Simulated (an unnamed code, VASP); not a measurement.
# One calculation of BeS5, two programs

```xyz
6
Lattice="7.5380 0.0000 0.0000 0.0000 7.5380 0.0000 0.0000 0.0000 3.6805" Properties=species:S:1:pos:R:3 pbc="T T T"
Be    3.7690    3.7690    0.0000
S     3.7690    3.7690    1.8402
S     1.0640    1.0640    0.0000
S     6.4740    6.4740    0.0000
S     6.4740    1.0640    0.0000
S     1.0640    6.4740    0.0000
```

Alike in both runs: functional PBE; k mesh 6 × 6 × 10; occupations gaussian, width 0.1 eV; no spin polarisation.

The unnamed code relaxed the structure, and its values are those at the end. VASP's run is a single point on that final structure, the one shown.

|  | VASP | unnamed code |
| --- | --- | --- |
| version | VASP 6.6.1 | unnamed code |
| potentials or method | VASP PAW PBE potentials, release 64 (Be, S) | scalar-relativistic, plane waves, PAW |
| plane-wave cutoff (eV) | 520 | 420 |
| valence electrons in the cell | 32 | 32 |

|  | VASP | unnamed code | unnamed code less VASP |
| --- | --- | --- | --- |
| gap on the k mesh at the Fermi level (eV) | none | none | - |
| pressure (GPa) | -0.2 | 0.0 | +0.22 |
| rms of the force components (eV/Å) | 0.056 | 0.002 | -0.0546 |

A gap of «none» marks a metal or a gap that the smearing closes.

How long it took:

|  | unnamed code | VASP |
| --- | --- | --- |
| wall time | 107 s | not given |
| run on | 1 thread | 1 core |
| processor | Intel Xeon Platinum 8259CL (Skylake/Cascade Lake) | Intel Xeon 6975P-C (Granite Rapids) |
| launch command | `dft run input.yaml --threads 1 --pin off --max-ram 2560MiB --backend cpu --events-out ev --progress --plain --runs-dir out` | `mpirun -np 1 vasp_std > vasp.out` |

Each time is that of a single run on a shared host, so it is rough. The unnamed code's time covers its whole relaxation, of 6 steps. The unnamed code was a development build. These times show the scale of the cost.
